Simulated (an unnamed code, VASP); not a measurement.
Two plane-wave programs on HfBe2Si2

The input INCAR:

```
ALGO = Fast ; EDIFF = 1E-6
EDIFFG = -0.04 ; ENCUT = 600
GGA = PE ; IBRION = 2
ISIF = 3 ; ISMEAR = 0
LASPH = True ; LCHARG = False
LREAL = False ; LWAVE = False
NELM = 60 ; NSW = 90
PREC = Accurate ; SIGMA = 0.1
```

The input KPOINTS:

```
k-points
0
Gamma
  6 6 4
```

File POSCAR:

```
HfBe2Si2
1.0
    3.9910483100      0.0000000000      0.0000000000
   -1.9955241600      3.4563492300      0.0000000000
    0.0000000000      0.0000000000      5.6079508800
Hf Be Si
1 2 2
Direct
    0.0000000000      0.0000000000      0.5000000000
    0.3333333300      0.6666666700      0.5000000000
    0.6666666700      0.3333333300      0.5000000000
    0.3333333300      0.6666666700      0.0000000000
    0.6666666700      0.3333333300      0.0000000000
```

Input for the unnamed code:

```yaml
crystal:
  lattice:
    - [3.99104831, 0.0, 0.0]
    - [-1.99552416, 3.45634923, 0.0]
    - [0.0, 0.0, 5.60795088]
  atoms:
    - { symbol: Hf, position: [0.0, 0.0, 0.5] }
    - { symbol: Be, position: [0.33333333, 0.66666667, 0.5] }
    - { symbol: Be, position: [0.66666667, 0.33333333, 0.5] }
    - { symbol: Si, position: [0.33333333, 0.66666667, 0.0] }
    - { symbol: Si, position: [0.66666667, 0.33333333, 0.0] }
basis:
  ecutwfc: 420
kpoints:
  mp_grid: { grid: [6, 6, 4] }
hamiltonian:
  xc: pbe
scf:
  occupations: { method: gaussian, width: 0.1 }
  lower_state_search: "off"
output:
  forces: true
  stress: true
  eigenvalues: true
relax:
  adjacent_minimum: "off"
  f_tol: 0.04
  max_steps: 70
  cell: { stress_tol: 0.4 }
```

Alike in both runs: task relaxation of cell and atoms; functional PBE; k mesh 6 × 6 × 4; occupations gaussian, width 0.1 eV; no spin polarisation.

|  | VASP | unnamed code |
| --- | --- | --- |
| version | VASP 6.6.1 | unnamed code |
| potentials or method | VASP PAW PBE potentials, release 64 (Hf_pv, Be, Si) | scalar-relativistic, plane waves, PAW |
| plane-wave cutoff (eV) | 600 | 420 |
| valence electrons in the cell | 22 | 38 |

|  | VASP | unnamed code | unnamed code less VASP |
| --- | --- | --- | --- |
| gap on the k mesh at the Fermi level, each at its own relaxed structure (eV) | none | none | - |
| relaxed volume (Å³/atom) | 14.96 | 14.96 | -0.007 |
| relaxed length of the cell vector where the two differ most in proportion (Å) | 4.282 | 4.277 | -0.0048 |

A gap of «none» marks a metal or a gap that the smearing closes. VASP's potentials hold 22 valence electrons a cell and the unnamed code's 38, so a difference there can come from the potentials and not from the codes.

Spin-orbit coupling is off throughout.

Time and hardware:

- unnamed code: 27 s of wall time on 1 thread of an Arm Neoverse V1, started by `dft run input.yaml --threads 1 --pin off --max-ram 2560MiB --backend cpu --events-out ev --progress --plain --runs-dir out`.

Each run was timed once on a host shared with other jobs, which can slow it. The unnamed code's time covers its whole relaxation, of 9 steps. The unnamed code was a development build.
